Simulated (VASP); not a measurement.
A run of VASP 6.6.1 is set up as follows.

INCAR

```
SYSTEM = MoS2
PREC = Accurate
ENCUT = 400
EDIFF = 1E-6
ISMEAR = -1
SIGMA = 0.02
LREAL = .False.
LASPH = .True.
NELM = 120
ALGO = Normal
ISIF = 2
LWAVE = .False.
LCHARG = .False.
LDIPOL = .True.
IDIPOL = 3
DIPOL = 0.5 0.5 0.299
GGA = PE
NBANDS = 20
GGA_COMPAT = .False.
NELMDL = -8
```

KPOINTS

```
Automatic mesh
0
Gamma
  6 6 1
  0 0 0
```

The input POSCAR:

```
MoS2
1.0
    3.2137650104      0.0000000000      0.0000000000
   -1.6068825052      2.7832021408      0.0000000000
    0.0000000000      0.0000000000     30.1028110312
Mo S
1 2
Direct
    0.0000000000      0.0000000000      0.2989754010
    0.3333333333      0.6666666667      0.3506585513
    0.6666666667      0.3333333333      0.2472922507
```

Potentials or basis: VASP PAW PBE potentials, release 64 (Mo_sv, S).

Run with:

```console
$ cat potpaw_PBE.64/Mo_sv/POTCAR potpaw_PBE.64/S/POTCAR > POTCAR
$ mpirun -np 1 vasp_std > vasp.out
```

(1) Predict the band gap on the k mesh.

(2) Estimate the largest force.

Answers

(1) zero (bands 13 and 14 overlap by 0.85 eV).

(2) 0.226 eV/Å.

Caveat: the k points lie up to 0.38 Å⁻¹ apart, too coarse for converged energies and pressures of a metal.

Time and hardware: the PBE single point behind this (3 atoms in its input) took 2.3 min of wall time on one MPI rank of Intel Xeon 8259CL. The host was shared with other jobs.
